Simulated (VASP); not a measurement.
Here is a VASP 6.6.1 calculation.

Contents of INCAR:

```
SYSTEM = Ni
ALGO = Normal
EDIFF = 1E-6
ENCUT = 600
GGA = PE
GGA_COMPAT = .False.
ISIF = 2
ISMEAR = 1
ISPIN = 2
LASPH = .True.
LCHARG = .False.
LMAXMIX = 4
LORBIT = 11
LREAL = .False.
LWAVE = .False.
MAGMOM = 1
NBANDS = 15
NELM = 200
PREC = Accurate
SIGMA = 0.2
```

The input KPOINTS:

```
k-points
0
Gamma
  13 13 13
  0 0 0
```

The input POSCAR:

```
Ni
1.0
    0.0000000000      1.7471281235      1.7471281235
    1.7471281235      0.0000000000      1.7471281235
    1.7471281235      1.7471281235      0.0000000000
Ni
1
Direct
    0.0000000000      0.0000000000      0.0000000000
```

Potentials or basis: VASP PAW PBE potentials, release 64 (Ni).

The run is started by

```sh
$ cat potpaw_PBE.64/Ni/POTCAR > POTCAR
$ mpirun -np 1 vasp_std > vasp.out
```

Estimate the net moment.

0.63 μB per cell.

What does it give for the pressure?

4.0 GPa.

Predict the site moments.

Ni +0.64 μB.

Caveat: the cell stands under pressure.

Run time: the PBE single point behind this took 36 s of wall time on one MPI rank of Intel Xeon 8481C. The host was shared, so the time is rough.
